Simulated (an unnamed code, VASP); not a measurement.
**Two plane-wave programs on ZrC**

Contents of INCAR:

```
SYSTEM = ZrC
  PREC = Accurate
  ENCUT = 600
  EDIFF = 1E-6
  ISMEAR = 0
  SIGMA = 0.05
  LREAL = .FALSE.
  LASPH = .TRUE.
  NELM = 200
  ALGO = Normal
  ISIF = 2
  LWAVE = .FALSE.
  LCHARG = .FALSE.
  ISPIN = 2
  MAGMOM = 1 2
  LORBIT = 11
  LMAXMIX = 4
  GGA = PE
  NBANDS = 19
  GGA_COMPAT = .FALSE.
```

KPOINTS

```
regular mesh
0
G
  8 8 8
  0 0 0
```

File POSCAR:

```
ZrC
1.0
    0.0000000000      2.3502127467      2.3502127467
    2.3502127467      0.0000000000      2.3502127467
    2.3502127467      2.3502127467      0.0000000000
Zr C
1 1
Direct
    0.5000000000      0.5000000000      0.5000000000
    0.0000000000      0.0000000000      0.0000000000
```

Input for the unnamed code:

```yaml
crystal:
  lattice:
    - [0.0, 2.3502127467, 2.3502127467]
    - [2.3502127467, 0.0, 2.3502127467]
    - [2.3502127467, 2.3502127467, 0.0]
  atoms:
    - { symbol: Zr, position: [0.5, 0.5, 0.5], spin: 1.0 }
    - { symbol: C, position: [0.0, 0.0, 0.0], spin: 2.0 }
basis:
  ecutwfc: 420
  ecutrho_ratio: 4
kpoints:
  mp_grid: { grid: [8, 8, 8] }
hamiltonian:
  xc: pbe
scf:
  occupations: { method: gaussian, width: 0.05 }
output:
  forces: true
  stress: true
magnetization:
  spin_polarized: true
```

Alike in both runs: task single point; functional PBE; k mesh 8 × 8 × 8; occupations gaussian, width 0.05 eV; collinear spin.

```csv
,VASP,unnamed code
version,VASP 6.6.1,unnamed code
potentials or method,"VASP PAW PBE potentials, release 64 (Zr_sv, C)","scalar-relativistic, plane waves, PAW"
plane-wave cutoff (eV),600,420
valence electrons in the cell,16,16
```

|  | VASP | unnamed code | unnamed code less VASP |
| --- | --- | --- | --- |
| pressure (GPa) | 1.3 | 1.2 | -0.15 |
| net moment per atom (μB) | 0.00 | 0.00 | 0.000 |

The unnamed code's warnings: seeded moment not kept.

How long it took:

- unnamed code: 0.62 s of wall time on 4 threads of an Arm Neoverse V2, started by `dft run input.yaml --threads 4 --pin off --max-ram 8192MiB --backend cpu --events-out ev --progress --plain --runs-dir out`.

Each run was timed once on a shared host, so it is rough. A time includes anything else that the run computed. The unnamed code was a development build. These times show the scale of the cost.
